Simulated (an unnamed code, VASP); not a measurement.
**NaI: VASP beside the unnamed code**

```
Na I
1.0
    -2.29602    3.25553    2.29274
     2.29602   -3.25553    2.29274
     2.29602    3.25553   -2.29274
Na I
1 1
Direct
  0.00133 0.00133 0.00000
  0.49867 0.99867 0.50000
```

Alike in both runs: functional PBE; k mesh 6 × 6 × 6; occupations gaussian, width 0.1 eV; no spin polarisation.

The unnamed code relaxed the structure, and its values are those at the end. VASP's run is a single point on that final structure, the one shown.

|  | VASP | unnamed code |
| --- | --- | --- |
| version | VASP 6.6.1 | unnamed code |
| potentials or method | VASP PAW PBE potentials, release 64 (Na_pv, I) | scalar-relativistic, plane waves, PAW |
| plane-wave cutoff (eV) | 520 | 420 |
| valence electrons in the cell | 14 | 26 |

|  | VASP | unnamed code | unnamed code less VASP |
| --- | --- | --- | --- |
| gap on the k mesh at the Fermi level (eV) | 3.61 | 3.61 | +0.004 |
| least direct gap on the mesh (eV) | 3.61 | 3.61 | +0.004 |
| pressure (GPa) | 0.3 | 0.2 | -0.02 |
| rms of the force components (eV/Å) | 0.006 | 0.006 | 0.0000 |

With one functional, cell and mesh, what is left measures potentials, basis and numerics. VASP's potentials hold 14 valence electrons a cell and the unnamed code's 26, so a difference there can come from the potentials and not from the codes.

Spin-orbit coupling is off throughout.

Cost of the runs:

- unnamed code: 24 s of wall time on 1 thread of an Intel Xeon at 2.7 GHz, started by `dft run input.yaml --threads 1 --pin off --max-ram 2560MiB --backend cpu --events-out ev --progress --plain --runs-dir out`.

Each run was timed once on a shared host, so it is rough. The unnamed code's time covers its whole relaxation, of 5 steps. The unnamed code was a development build.
